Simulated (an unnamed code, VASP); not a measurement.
This is a calculation of RbCl for VASP 6.6.1.

INCAR

```
PREC = Accurate
ENCUT = 500
EDIFF = 1E-6
ISMEAR = -1
SIGMA = 0.05
LREAL = F
LASPH = T
NELM = 120
ALGO = Normal
ISIF = 2
LWAVE = F
LCHARG = F
GGA = PS
IVDW = 12
NBANDS = 15
GGA_COMPAT = F
```

Contents of KPOINTS:

```
Automatic mesh
0
Gamma
  7 7 7
```

POSCAR

```
RbCl
1.0
    0.0000000000      3.3170838881      3.3170838881
    3.3170838881      0.0000000000      3.3170838881
    3.3170838881      3.3170838881      0.0000000000
Rb Cl
1 1
Direct
    0.0000000000      0.0000000000      0.0000000000
    0.5000000000      0.5000000000      0.5000000000
```

Potentials or basis: VASP PAW PBE potentials, release 64 (Rb_sv, Cl).

The run is started by

```console
$ cat potpaw_PBE.64/Rb_sv/POTCAR potpaw_PBE.64/Cl/POTCAR > POTCAR
$ mpirun -np 1 vasp_std > vasp.out
```

Translate it to the unnamed code. Potentials there: all-electron LAPW, scalar-relativistic.

As run (the cutoff follows the program's own potentials):

input.yaml

```yaml
crystal:
  lattice:
    - [0.0, 3.3170838881, 3.3170838881]
    - [3.3170838881, 0.0, 3.3170838881]
    - [3.3170838881, 3.3170838881, 0.0]
  atoms:
    - { symbol: Rb, position: [0.0, 0.0, 0.0] }
    - { symbol: Cl, position: [0.5, 0.5, 0.5] }
kpoints:
  mp_grid: { grid: [7, 7, 7] }
scf:
  occupations: { method: fermi_dirac, width: 0.05 }
hamiltonian:
  xc: pbesol
  dispersion: d3bj
  pseudopotentials: { kind: all_electron, lapw: { basis_error: 0.001 } }
output:
  forces: true
  stress: true
  eigenvalues: true
```

Potentials or basis: all-electron LAPW, scalar-relativistic.

Command:

```bash
$ dft run input.yaml --threads 1 --pin off --max-ram 3072MiB --backend cpu --events-out ev --progress --plain --runs-dir out
```

Both were run:

|  | VASP | unnamed code | unnamed code less VASP |
| --- | --- | --- | --- |
| gap on the k mesh at the Fermi level (eV) | 4.78 | 4.78 | +0.004 |
| least direct gap on the mesh (eV) | 4.78 | 4.78 | +0.004 |
| pressure (GPa) | -1.5 | -1.5 | -0.01 |

VASP's potentials were made for PBE, not for PBEsol. The unnamed code ran all-electron here, and VASP with PAW potentials.

Run times:

- unnamed code: 2.9 s of wall time on 1 thread of an Arm Neoverse V2, started by `dft run input.yaml --threads 1 --pin off --max-ram 3072MiB --backend cpu --events-out ev --progress --plain --runs-dir out`.

Each time is that of a single run on a host shared with other jobs, which can slow it. A time includes anything else that the run computed. The unnamed code was a development build. These times show the scale of the cost.
